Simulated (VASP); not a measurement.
# NaScSi: single point with HSE06

The system is NaScSi.

```
CELL_PARAMETERS angstrom
0.00000 4.12610 0.00000
4.12610 0.00000 0.00000
2.06305 2.06305 -7.54431
ATOMIC_POSITIONS crystal
Sc 0.50000 0.00000 0.00000
Sc 0.00000 0.50000 0.00000
Si 0.12000 0.12000 0.76000
Si 0.88000 0.88000 0.24000
Na 0.32490 0.32490 0.35020
Na 0.67510 0.67510 0.64980
```

```yaml
Program: VASP 6.6.1
Task: single point
Functional: HSE06
Potentials_or_basis: VASP PAW PBE potentials, release 64 (Sc_sv, Si, Na_pv)
Cutoff: 400 eV
k_mesh: 3 × 3 × 3
Occupations: fermi-dirac, width 0.1 eV
Spin: no spin polarisation
Dipole_correction: no
Grid_for_exact_exchange_PRECFOCK: Normal
Further_INCAR_settings: ALGO = Normal; EDIFF = 1e-06; NBANDS = 31
Share_of_exact_exchange: 0.25
Screening_parameter: 0.2079 1/Å
```

- Pressure: 5.7 GPa
- Largest force: 0.676 eV/Å
- Band gap on the k mesh: zero (bands 22 and 23 overlap by 0.54 eV)

Forces on the atoms (eV/Å):
```
Sc   0.000  0.000  0.000
Sc   0.000  0.000  0.000
Si   0.000  0.000  0.499
Si   0.000  0.000 -0.499
Na   0.000  0.000 -0.676
Na   0.000  0.000  0.676
```

Stress tensor (GPa, compression positive):
```
4.52 0.00 0.00
0.00 4.52 0.00
0.00 0.00 7.91
```

Levels at points of the mesh, in eV from the Fermi level:
```
           k point  band 20  band 21  band 22  band 23  band 24  band 25
(0.00, 0.00, 0.00)    -1.49     0.47     0.60     0.60     1.08     1.34
```

Run time: 53 min on 1 thread of Intel Xeon 8259CL, on a shared host, peak memory 0.34 GiB.

Caveat: the k points lie up to 0.53 Å⁻¹ apart, too coarse for converged energies and pressures of a metal; the PAW data sets were made with another functional, which shifts forces and pressure a little.
